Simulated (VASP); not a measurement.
# Zr2C (R-3m) in VASP: a series of runs

Runs on Zr2C. Level: PBE. Tasks: single point.

Program: VASP 6.6.1. These are calculated values, not measurements. Logs are shortened: lines on timing, memory, paths and dates and some standing lists are left out, and cuts for length are marked.

### 1 The cell of the first run

The structure is trigonal, space group R-3m (No. 166). Conventional cell: a = 3.307 Å, b = 3.307 Å, c = 18.405 Å, α = 90.00°, β = 90.00°, γ = 120.00°. Within 3.0 Å of Zr (site symmetry 3m) lie 3 C at 2.27 Å. Within 3.0 Å of C (site symmetry -3m) lie 6 Zr at 2.27 Å.

### 2 Single point, PBE

The input, INCAR:

```
SYSTEM = Zr2C
  PREC = Accurate
  ENCUT = 520
  EDIFF = 1E-6
  ISMEAR = 0
  SIGMA = 0.1
  LREAL = .False.
  LASPH = .True.
  NELM = 100
  ALGO = Normal
  ISIF = 2
  LWAVE = .False.
  LCHARG = .False.
  GGA = PE
  NBANDS = 21
```

The input, KPOINTS:

```
regular mesh
0
Gamma
  6 6 6
  0 0 0
```

The input, POSCAR:

```
Zr2C
1.0
    1.6533877800      0.9545838800      6.1350577800
   -1.6533877800      0.9545838800      6.1350577800
    0.0000000000     -1.9091677600      6.1350577800
Zr C
2 1
Direct
    0.2664699900      0.2664699900      0.2664699900
    0.7335300100      0.7335300100      0.7335300100
    0.0000000000      0.0000000000      0.0000000000
```

Potentials or basis: VASP PAW PBE potentials, release 64 (Zr_sv, C).

On the command line:

```
cat potpaw_PBE.64/Zr_sv/POTCAR potpaw_PBE.64/C/POTCAR > POTCAR
mpirun -np 1 vasp_std > vasp.out
```

OUTCAR:

```text
SYSTEM = Zr2C
   PREC = Accurate
   ENCUT = 520
   EDIFF = 1E-6
   ISMEAR = 0
   LREAL = .False.
   LASPH = .True.
   NELM = 100
   ISIF = 2
   GGA = PE

 ion  position               nearest neighbor table
   1  0.266  0.266  0.266-   3 2.27   3 2.27   3 2.27   2 3.11   2 3.11   2 3.11
   2  0.734  0.734  0.734-   3 2.27   3 2.27   3 2.27   1 3.11   1 3.11   1 3.11
   3  0.000  0.000  0.000-   2 2.27   2 2.27   1 2.27   1 2.27   2 2.27   1 2.27

  LATTYP: Found a trigonal (rhomboedric) cell.
 ALAT       =     6.4252513958
 COS(alpha) =     0.8675660924

  Lattice vectors:

 A1 = (   1.6533877800,   0.9545838800,   6.1350577800)
 A2 = (  -1.6533877800,   0.9545838800,   6.1350577800)
 A3 = (   0.0000000000,  -1.9091677600,   6.1350577800)

Analysis of symmetry for initial positions (statically):
=====================================================================
 Subroutine PRICEL returns:
 Original cell was already a primitive cell.

 Routine SETGRP: Setting up the symmetry group for a
 trigonal (rhombohedral) supercell.

 Subroutine GETGRP returns: Found 12 space group operations
 (whereof 12 operations were pure point group operations)
 out of a pool of 12 trial point group operations.

The static configuration has the point symmetry D_3d.

Analysis of symmetry for dynamics (positions and initial velocities):
=====================================================================
 Subroutine PRICEL returns:
 Original cell was already a primitive cell.

 Routine SETGRP: Setting up the symmetry group for a
 trigonal (rhombohedral) supercell.

 Subroutine GETGRP returns: Found 12 space group operations
 (whereof 12 operations were pure point group operations)
 out of a pool of 12 trial point group operations.

The dynamic configuration has the point symmetry D_3d.

 Subroutine INISYM returns: Found 12 space group operations
 (whereof 12 operations are pure point group operations),
 and found     1 'primitive' translations

----------------------------------------------------------------------------------------

                                     Primitive cell

  volume of cell :      58.0977

  direct lattice vectors                    reciprocal lattice vectors
     1.653387780  0.954583880  6.135057780     0.302409396  0.174596146  0.054332550
    -1.653387780  0.954583880  6.135057780    -0.302409396  0.174596146  0.054332550
     0.000000000 -1.909167760  6.135057780     0.000000000 -0.349192292  0.054332550

  length of vectors
     6.425251396  6.425251396  6.425251396     0.353393949  0.353393949  0.353393949

  position of ions in fractional coordinates (direct lattice)
     0.266469990  0.266469990  0.266469990
     0.733530010  0.733530010  0.733530010
     0.000000000  0.000000000  0.000000000

  ion indices of the primitive-cell ions
   primitive index   ion index
                 1           1
                 2           2
                 3           3

----------------------------------------------------------------------------------------

 KPOINTS: regular mesh

Automatic generation of k-mesh.
 Grid dimensions read from file:
 generate k-points for:    6    6    6

 Generating k-lattice:

  Cartesian coordinates                     Fractional coordinates (reciprocal lattice)
     0.050401566  0.029099358  0.009055425     0.166666667 -0.000000000 -0.000000000
    -0.050401566  0.029099358  0.009055425    -0.000000000  0.166666667 -0.000000000
     0.000000000 -0.058198715  0.009055425    -0.000000000 -0.000000000  0.166666667

  Length of vectors
     0.058898991  0.058898991  0.058898991

  Shift w.r.t. Gamma in fractional coordinates (k-lattice)
     0.000000000  0.000000000  0.000000000

 Subroutine IBZKPT returns following result:
 ===========================================

 Found     32 irreducible k-points:

 Following reciprocal coordinates:
            Coordinates               Weight
  0.000000  0.000000  0.000000      1.000000
  0.166667 -0.000000 -0.000000      6.000000
  0.333333 -0.000000 -0.000000      6.000000
  0.500000 -0.000000 -0.000000      3.000000
  0.166667  0.166667 -0.000000      6.000000
  0.333333  0.166667 -0.000000     12.000000
[... 16 lines left out ...]
  0.500000  0.500000  0.166667      6.000000
 -0.333333  0.500000  0.166667     12.000000
 [... further k-points ...]
   k-points           NKPTS =     32   k-points in BZ     NKDIM =     32   number of bands    NBANDS=     21
   number of dos      NEDOS =    301   number of ions     NIONS =      3
   total plane-waves  NPLWV = 110592
   dimension x,y,z NGX =    48 NGY =   48 NGZ =   48
   dimension x,y,z NGXF=    96 NGYF=   96 NGZF=   96
   ions per type =               2   1
   NGX,Y,Z   is equivalent  to a cutoff of  12.42, 12.42, 12.42 a.u.
   NGXF,Y,Z  is equivalent  to a cutoff of  24.84, 24.84, 24.84 a.u.
 SYSTEM =  Zr2C
   PREC   = accura    normal or accurate (medium, high low for compatibility)
   ISTART =      0    job   : 0-new  1-cont  2-samecut
   ICHARG =      2    charge: 1-file 2-atom 10-const
   ISPIN  =      1    spin polarized calculation?
   LNONCOLLINEAR =      F non collinear calculations
   LSORBIT =      F    spin-orbit coupling
   LASPH  =      T    aspherical Exc in radial PAW
   ENCUT  =  520.0 eV  38.22 Ry    6.18 a.u.  11.95 11.95 11.95*2*pi/ulx,y,z
   NELM   =    100;   NELMIN=  2; NELMDL= -5     # of ELM steps
   EDIFF  = 0.1E-05   stopping-criterion for ELM
   LREAL  =      F    real-space projection
   EDIFFG = 0.1E-04   stopping-criterion for IOM
   NSW    =      0    number of steps for IOM
   IBRION =     -1    ionic relax: 0-MD 1-quasi-New 2-CG
   NFREE  =      0    steps in history (QN), initial steepest desc. (CG)
   ISIF   =      2    stress and relaxation
   ISYM   =      2    0-nonsym 1-usesym 2-fastsym
   POTIM  = 0.5000    time-step for ionic-motion
   TEBEG  =    0.0;   TEEND  =   0.0 temperature during run
   PSTRESS=    0.0 pullay stress
   NELECT =      28.0000    total number of electrons
   NUPDOWN=      -1.0000    fix difference up-down
   EMIN   =  10.00;   EMAX   =-10.00  energy-range for DOS
   EFERMI =   0.00;   METHOD = LEGACY
   ISMEAR =     0;   SIGMA  =   0.10  broadening in eV -4-tet -1-fermi 0-gaus
   EFERMI_NEDOS =   21; number of points for ismear=-14 and -15
   IALGO  =     38    algorithm
   IMIX   =      4    mixing-type and parameters
     AMIX     =   0.40;   BMIX     =  1.00
     AMIX_MAG =   1.60;   BMIX_MAG =  1.00
  volume/ion in A,a.u.               =      19.37       130.69
  Fermi-wavevector in a.u.,A,eV,Ry     =   1.283536  2.425531 22.415105  1.647464
  Thomas-Fermi vector in A             =   2.415783
   LORBIT       =      0    0 simple, 1 ext, 2 COOP (PROOUT), +10 PAW based schemes
   GGA     = PE    functional components
   LHFCALC =     F    Hartree Fock is set to
   AEXX    =    0.0000 exact exchange contribution
   IVDW    =     0    specifies the selected vdW correction
   LEPSILON=     F    determine dielectric tensor
   LRPA    =     F    only Hartree local field effects (RPA)
 non-spin polarized calculation
 Gauss-broadening in eV      SIGMA  =   0.10
  energy-cutoff  :      520.00
  volume of cell :       58.10
 maximum number of plane-waves:      1582
   NGX = 23   NGY = 23   NGZ = 23

 number of electron      28.0000000 magnetization

 Free energy of the ion-electron system (eV)
  ---------------------------------------------------
  ext. energy  EPLUGINS =         0.00000000
  ---------------------------------------------------
  free energy    TOTEN  =       -27.67983561 eV

  energy without entropy =      -27.67302648  energy(sigma->0) =      -27.67643104

 E-fermi :   7.5932     XC(G=0): -10.6395

 val. band max:        7.5180292850   @ k =   0.3333   0.3333   0.1667
 cond. band min:       7.6626081631   @ k =   0.5000   0.1667  -0.0000
 fundamental gap:      0.1445788780
 Fermi energy:         7.5931948832

 k-point     1 :       0.0000    0.0000    0.0000
  band No.  band energies     occupation
      1     -41.1785      2.00000
      2     -41.0690      2.00000
      3     -19.6875      2.00000
      4     -18.9673      2.00000
      5     -18.9055      2.00000
      6     -18.9055      2.00000
[... 13 lines left out ...]
     20      11.2845      0.00000
     21      11.5145      0.00000

 k-point     2 :       0.1667   -0.0000   -0.0000
  band No.  band energies     occupation
      1     -41.1550      2.00000
      2     -41.0584      2.00000
      3     -19.6428      2.00000
      4     -19.1179      2.00000
      5     -18.9609      2.00000
      6     -18.9602      2.00000
[... 13 lines left out ...]
     20      11.6026      0.00000
     21      12.1479      0.00000

 k-point     3 :       0.3333   -0.0000   -0.0000
  band No.  band energies     occupation
      1     -41.1037      2.00000
      2     -41.0410      2.00000
      3     -19.5952      2.00000
      4     -19.4302      2.00000
      5     -19.1570      2.00000
      6     -19.0587      2.00000
[... 13 lines left out ...]
     20      11.6336      0.00000
     21      12.1453      0.00000

 k-point     4 :       0.5000   -0.0000   -0.0000
  band No.  band energies     occupation
      1     -41.0724      2.00000
      2     -41.0377      2.00000
      3     -19.6526      2.00000
      4     -19.5528      2.00000
      5     -19.1722      2.00000
      6     -19.1043      2.00000
[... 13 lines left out ...]
     20      11.6709      0.00000
     21      12.4462      0.00000

 k-point     5 :       0.1667    0.1667   -0.0000
  band No.  band energies     occupation
      1     -41.1549      2.00000
      2     -41.0585      2.00000
      3     -19.6410      2.00000
      4     -19.1216      2.00000
      5     -18.9622      2.00000
      6     -18.9551      2.00000
[... 13 lines left out ...]
     20      11.7277      0.00000
     21      12.0568      0.00000

 k-point     6 :       0.3333    0.1667   -0.0000
  band No.  band energies     occupation
      1     -41.1172      2.00000
      2     -41.0447      2.00000
      3     -19.5902      2.00000
      4     -19.3038      2.00000
      5     -19.1891      2.00000
      6     -18.9839      2.00000
[... 13 lines left out ...]
     20      12.0429      0.00000
     21      12.9324      0.00000

 k-point     7 :       0.5000    0.1667   -0.0000
  band No.  band energies     occupation
      1     -41.0728      2.00000
      2     -41.0374      2.00000
      3     -19.5917      2.00000
      4     -19.4849      2.00000
      5     -19.2580      2.00000
      6     -19.1277      2.00000
[... 13 lines left out ...]
     20      11.8211      0.00000
     21      13.3108      0.00000
[... 291 lines left out ...]
      1     -41.1165      2.00000
      2     -41.0454      2.00000
      3     -19.5854      2.00000
      4     -19.3114      2.00000
      5     -19.1832      2.00000
      6     -18.9813      2.00000
[... 13 lines left out ...]
     20      11.7659      0.00000
     21      13.3315      0.00000

 k-point    21 :      -0.3333    0.3333    0.1667
  band No.  band energies     occupation
      1     -41.0726      2.00000
      2     -41.0375      2.00000
      3     -19.5963      2.00000
      4     -19.4905      2.00000
      5     -19.2527      2.00000
      6     -19.1231      2.00000
[... 13 lines left out ...]
     20      12.0135      0.00000
     21      13.2543      0.00000

 k-point    22 :      -0.1667    0.3333    0.1667
  band No.  band energies     occupation
      1     -41.0733      2.00000
      2     -41.0369      2.00000
      3     -19.5935      2.00000
      4     -19.4929      2.00000
      5     -19.2548      2.00000
      6     -19.1266      2.00000
[... 13 lines left out ...]
     20      12.2624      0.00000
     21      13.3095      0.00000

 k-point    23 :       0.5000    0.5000    0.1667
  band No.  band energies     occupation
      1     -41.1031      2.00000
      2     -41.0416      2.00000
      3     -19.5980      2.00000
      4     -19.4443      2.00000
      5     -19.1385      2.00000
      6     -19.0618      2.00000
[... 13 lines left out ...]
     20      11.8613      0.00000
     21      12.2887      0.00000

 k-point    24 :      -0.3333    0.5000    0.1667
  band No.  band energies     occupation
      1     -41.0728      2.00000
      2     -41.0374      2.00000
      3     -19.5994      2.00000
      4     -19.4969      2.00000
      5     -19.2488      2.00000
      6     -19.1203      2.00000
[... 13 lines left out ...]
     20      12.1385      0.00000
     21      13.1558      0.00000

 [... further k-points ...]

------------------------ aborting loop because EDIFF is reached ----------------------------------------

  FORCE on cell =-STRESS in cart. coord.  units (eV):
  Direction    XX          YY          ZZ          XY          YZ          ZX
  --------------------------------------------------------------------------------------
  -------------------------------------------------------------------------------------
  Total        0.9196160      0.9196160     -2.6711407      0.0000000      0.0000000      0.0000000
  in kB       25.3605321     25.3605321    -73.6628680      0.0000000      0.0000000      0.0000000
  external PRESSURE =      -7.6472679 kB  Pullay stress =       0.0000000 kB

 VOLUME and BASIS-vectors are now :
 -----------------------------------------------------------------------------
  energy-cutoff  :      520.00
  volume of cell :       58.10
      direct lattice vectors                 reciprocal lattice vectors
     1.653387780  0.954583880  6.135057780     0.302409396  0.174596146  0.054332550
    -1.653387780  0.954583880  6.135057780    -0.302409396  0.174596146  0.054332550
     0.000000000 -1.909167760  6.135057780     0.000000000 -0.349192292  0.054332550

 POSITION                                       TOTAL-FORCE (eV/Angst)
 -----------------------------------------------------------------------------------
      0.00000      0.00000      4.90443        -0.000000      0.000000     -1.213663
      0.00000      0.00000     13.50075        -0.000000      0.000000      1.213663
      0.00000      0.00000      0.00000         0.000000     -0.000000     -0.000000
 -----------------------------------------------------------------------------------
    total drift:                                0.000000      0.000000     -0.000000

  FREE ENERGIE OF THE ION-ELECTRON SYSTEM (eV)
  ---------------------------------------------------
  free  energy   TOTEN  =       -27.6798356077 eV

  energy  without entropy=      -27.6730264776  energy(sigma->0) =      -27.67643104
```

Run time: 44 s. Hardware: 1 thread of Intel Xeon 6975P-C (Granite Rapids), shared host; peak memory 0.32 GiB.

Results:

- Free energy: -27.6798 eV
- Pressure: -0.8 GPa
- Largest force: 1.214 eV/Å
- Band gap on the k mesh: zero (band 14 reaches 8.19 eV, above the bottom of band 15 at 7.50 eV)

Forces on the atoms (eV/Å):
```
Zr   0.000  0.000 -1.214
Zr   0.000  0.000  1.214
C    0.000  0.000  0.000
```

Stress tensor (GPa, compression positive):
```
 2.54  0.00  0.00
 0.00  2.54  0.00
 0.00  0.00 -7.37
```

Levels at points of the mesh, in eV from the Fermi level:
| k point | band 10 | band 11 | band 12 | band 13 | band 14 | band 15 | band 16 | band 17 | band 18 | band 19 |
| --- | --- | --- | --- | --- | --- | --- | --- | --- | --- | --- |
| (0.00, 0.00, 0.00) | -5.04 | -2.97 | -2.97 | -2.14 | 0.59 | 0.80 | 0.80 | 2.57 | 2.57 | 3.69 |
| (0.50, 0.00, 0.00) | -4.51 | -2.93 | -2.76 | -1.75 | -0.20 | 0.43 | 2.85 | 3.19 | 3.27 | 3.94 |
| (0.50, 0.50, 0.00) | -4.69 | -2.88 | -2.80 | -1.90 | -0.10 | 0.99 | 2.88 | 3.69 | 3.73 | 3.88 |
| (0.50, 0.50, 0.50) | -5.25 | -2.95 | -2.95 | -1.66 | 0.17 | 0.88 | 0.88 | 2.52 | 2.52 | 3.13 |

Caveat: the k points lie up to 0.37 Å⁻¹ apart; forces of over 1 eV/Å act on the atoms, so gaps and moduli don't describe the material at rest.

### 3 Single point, PBE

The input, INCAR:

```
ALGO = Normal
EDIFF = 1E-7
ENCUT = 520
GGA = PE
ISIF = 2
ISMEAR = 0
LASPH = True
LCHARG = False
LREAL = False
LWAVE = False
NBANDS = 37
NELM = 80
PREC = Accurate
SIGMA = 0.2
```

The input, KPOINTS:

```
k-points
0
Gamma
  6 6 4
```

The input, POSCAR:

```
Zr2C
1.0
   -1.6677325161     -2.8885974513      0.0000000000
    0.0000000000      1.9257316342     -5.3828691579
    5.0031975483     -2.8885974513      0.0000000000
Zr C
4 2
Direct
    0.6166460987      0.2332921974      0.8722153662
    0.1166460987      0.2332921974      0.3722153662
    0.8833539013      0.7667078026      0.6277846338
    0.3833539013      0.7667078026      0.1277846338
    1.0000000000      1.0000000000      1.0000000000
    0.5000000000      0.0000000000      0.5000000000
```

Potentials or basis: VASP PAW PBE potentials, release 64 (Zr_sv, C).

On the command line:

```
cat potpaw_PBE.64/Zr_sv/POTCAR potpaw_PBE.64/C/POTCAR > POTCAR
mpirun -np 1 vasp_std > vasp.out
```

Wall time 1.8 min (1 thread of Intel Xeon 6975P-C (Granite Rapids), shared host); peak memory 0.31 GiB.

Results (log left out):

```yaml
Free_energy: -56.3969 eV
Pressure: 0.2 GPa
Largest_force: 0.027 eV/Å
Band_gap_on_the_k_mesh: zero (band 28 reaches 9.20 eV, above the bottom of band 29 at 8.41 eV)
```

Forces on the atoms (eV/Å):
```
Zr   0.005 -0.003 -0.026
Zr   0.005 -0.003 -0.026
Zr  -0.005  0.003  0.026
Zr  -0.005  0.003  0.026
C    0.000  0.000  0.000
C    0.000  0.000  0.000
```

Stress tensor (GPa, compression positive):
```
 0.12  0.08 -0.09
 0.08  0.21  0.05
-0.09  0.05  0.29
```

Levels at points of the mesh, in eV from the Fermi level:
```
           k point  band 24  band 25  band 26  band 27  band 28  band 29  band 30  band 31  band 32  band 33
(0.00, 0.00, 0.00)    -2.42    -2.05    -1.44    -0.79     0.22     0.78     0.78     1.13     2.61     2.82
(0.50, 0.00, 0.00)    -2.69    -0.86    -0.86    -0.66    -0.66     0.31     0.31     1.04     1.04     3.34
(0.00, 0.50, 0.00)    -2.58    -1.94    -1.09    -0.62     0.02     1.09     1.15     1.15     2.61     2.61
(0.00, 0.00, 0.50)    -2.47    -1.32    -1.32    -0.45    -0.45     0.75     0.75     1.61     1.61     1.87
(0.50, 0.00, 0.50)    -2.42    -1.94    -1.44    -0.79    -0.63     0.22     1.09     2.62     2.83     3.46
(0.00, 0.50, 0.50)    -2.49    -1.35    -1.35    -0.69    -0.69     0.19     0.19     1.96     1.96     2.55
```
